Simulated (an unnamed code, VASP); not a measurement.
# PbSe2: VASP beside the unnamed code

```
CELL_PARAMETERS angstrom
6.85002 0.00000 0.00000
-3.42501 5.93229 0.00000
0.00000 0.00000 13.99116
ATOMIC_POSITIONS crystal
Pb 0.66667 0.33333 0.93704
Pb 0.66667 0.33333 0.56296
Pb 0.33333 0.66667 0.06296
Pb 0.33333 0.66667 0.43704
Se 0.00000 0.26390 0.00000
Se 0.26390 0.26390 0.50000
Se 0.73610 0.00000 0.50000
Se 0.73610 0.73610 0.00000
Se 0.00000 0.73610 0.50000
Se 0.66667 0.33333 0.75000
Se 0.33333 0.66667 0.25000
Se 0.26390 0.00000 0.00000
```

Alike in both runs: functional r2SCAN; k mesh 3 × 3 × 2; occupations gaussian, width 0.1 eV; no spin polarisation.

The unnamed code relaxed the structure, and its values are those at the end. VASP's run is a single point on that final structure, the one shown.

|  | VASP | unnamed code |
| --- | --- | --- |
| version | VASP 6.6.1 | unnamed code |
| potentials or method | VASP PAW PBE potentials, release 64 (Pb_d, Se) | scalar-relativistic, plane waves, PAW |
| plane-wave cutoff (eV) | 520 | 500 |
| valence electrons in the cell | 104 | 184 |

```csv
,VASP,unnamed code,unnamed code less VASP
gap on the k mesh at the Fermi level (eV),none,none,-
pressure (GPa),-0.1,-0.1,0.00
rms of the force components (eV/Å),0.022,0.018,-0.0046
```

VASP's potentials were made for PBE, not for r2SCAN. A gap of «none» marks a metal or a gap that the smearing closes. VASP's potentials hold 104 valence electrons a cell and the unnamed code's 184, so a difference there can come from the potentials and not from the codes.

Spin-orbit coupling is off throughout.

Run times:

|  | VASP | unnamed code |
| --- | --- | --- |
| wall time | not given | 9.0 min |
| run on | 1 core | 2 threads |
| processor | virtual AMD Turin | Arm Neoverse V2 |
| launch command | `mpirun -np 1 vasp_std > vasp.out` | `dft run input.yaml --threads 2 --pin off --max-ram 5120MiB --backend cpu --events-out ev --progress --plain --runs-dir out` |

Each time is that of a single run on a host shared with other jobs, which can slow it. The unnamed code's time covers its whole relaxation, of 12 steps. The unnamed code was a development build.
